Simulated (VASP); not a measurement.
A run of VASP 6.6.1 is set up as follows.

INCAR

```
  ALGO = Normal
  DIPOL = 0.5 0.5 0.292
  EDIFF = 1E-6
  ENCUT = 410
  GGA = PE
  GGA_COMPAT = F
  IDIPOL = 3
  ISIF = 2
  ISMEAR = 0
  IVDW = 13
  LASPH = T
  LCHARG = F
  LDIPOL = T
  LREAL = F
  LWAVE = F
  NBANDS = 21
  NELM = 120
  NELMDL = -8
  PREC = Accurate
  SIGMA = 0.03
```

KPOINTS

```
k-points
0
Gamma
  12 12 1
```

File POSCAR:

```
Ge
1.0
    4.0155537303      0.0000000000      0.0000000000
   -2.0077768651      3.4775715407      0.0000000000
    0.0000000000      0.0000000000     25.1599999975
Ge
2
Direct
    0.3333333333      0.6666666667      0.2781150542
    0.6666666667      0.3333333333      0.3053507646
```

Potentials or basis: VASP PAW PBE potentials, release 64 (Ge_d).

The run is started by

```sh
$ cat potpaw_PBE.64/Ge_d/POTCAR > POTCAR
$ mpirun -np 1 vasp_std > vasp.out
```

Problem. Estimate the dispersion energy per atom.

Solution. -0.181 eV.

Problem. What does it give for the band gap on the k mesh?

Solution. Zero (filled and empty bands touch).

Forces in eV/Å, atoms in the order of the input:
```
Ge   0.000  0.000  0.002
Ge   0.000  0.000 -0.002
```

Time and hardware: the PBE+D4 single point behind this (2 atoms in its input) took 3 min of wall time on one MPI rank of Intel Xeon 8481C. The host was shared with other jobs, which can slow a run.
